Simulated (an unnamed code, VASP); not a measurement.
**Ni in VASP and in the unnamed code**

The input POSCAR:

```
Ni
1.0
    0.0000000000      1.7380692794      1.7380692794
    1.7380692794      0.0000000000      1.7380692794
    1.7380692794      1.7380692794      0.0000000000
Ni
1
Direct
    0.0000000000      0.0000000000      0.0000000000
```

File INCAR.step1:

```
SYSTEM = Ni
  PREC = Accurate
  ENCUT = 520
  ISMEAR = -1
  SIGMA = 0.05
  LREAL = .False.
  LASPH = .True.
  NELM = 150
  ISPIN = 2
  MAGMOM = 0.776
  LMAXMIX = 4
  NBANDS = 15
  GGA = PE
  ALGO = Normal
  EDIFF = 1E-4
  LWAVE = .True.
  LCHARG = .False.
```

The input INCAR.step2:

```
SYSTEM = Ni
  PREC = Accurate
  ENCUT = 520
  EDIFF = 1E-7
  ISMEAR = -1
  SIGMA = 0.05
  LREAL = .False.
  LASPH = .True.
  NELM = 150
  ALGO = Normal
  ISIF = 2
  LWAVE = .False.
  LCHARG = .True.
  ISPIN = 2
  MAGMOM = 0.776
  LORBIT = 11
  LMAXMIX = 4
  METAGGA = R2SCAN
  LMIXTAU = .True.
  LELF = .True.
  LVHAR = .True.
  NBANDS = 15
  ISTART = 1
```

Contents of KPOINTS:

```
Automatic mesh
0
Gamma
  25 25 25
  0 0 0
```

Input for the unnamed code:

```yaml
crystal:
  lattice:
    - [0.0, 1.7380692794, 1.7380692794]
    - [1.7380692794, 0.0, 1.7380692794]
    - [1.7380692794, 1.7380692794, 0.0]
  atoms:
    - { symbol: Ni, position: [0.0, 0.0, 0.0], spin: 0.776 }
hamiltonian:
  xc: r2scan
  pseudopotentials:
    kind: paw
    paw:
      Ni: "pseudopotentials/Ni.paw"
basis:
  ecutwfc: 500
  fft_grid_basis: typed
kpoints:
  mp_grid: { grid: [25, 25, 25], shift: [0, 0, 0] }
magnetization:
  spin_polarized: true
scf:
  occupations: { method: fermi_dirac, width: 0.05 }
```

Alike in both runs: task single point; functional r2SCAN; k mesh 25 × 25 × 25; occupations fermi-dirac, width 0.05 eV; collinear spin.

```csv
,VASP,unnamed code
version,VASP 6.6.1,unnamed code
potentials or method,"VASP PAW PBE potentials, release 64 (Ni)","plane waves (500 eV) with PAW, scalar-relativistic"
plane-wave cutoff (eV),520,500
valence electrons in the cell,10,18
```

The unnamed code gave:

| Property | Result |
| --- | --- |
| net moment per atom (μB) | 0.74 |
| size of the moment on the site where the two differ most (μB) | 0.81 |

Q: What did VASP give for the same quantities?

A: net moment per atom (μB): 0.73; size of the moment on the site where the two differ most (μB): 0.74.

VASP's potentials were made for PBE, not for r2SCAN. Site moments also hang on the region over which each program counts them. VASP's potentials hold 10 valence electrons a cell and the unnamed code's 18, so a difference there can come from the potentials and not from the codes. The unnamed code's warnings: stability check not made.
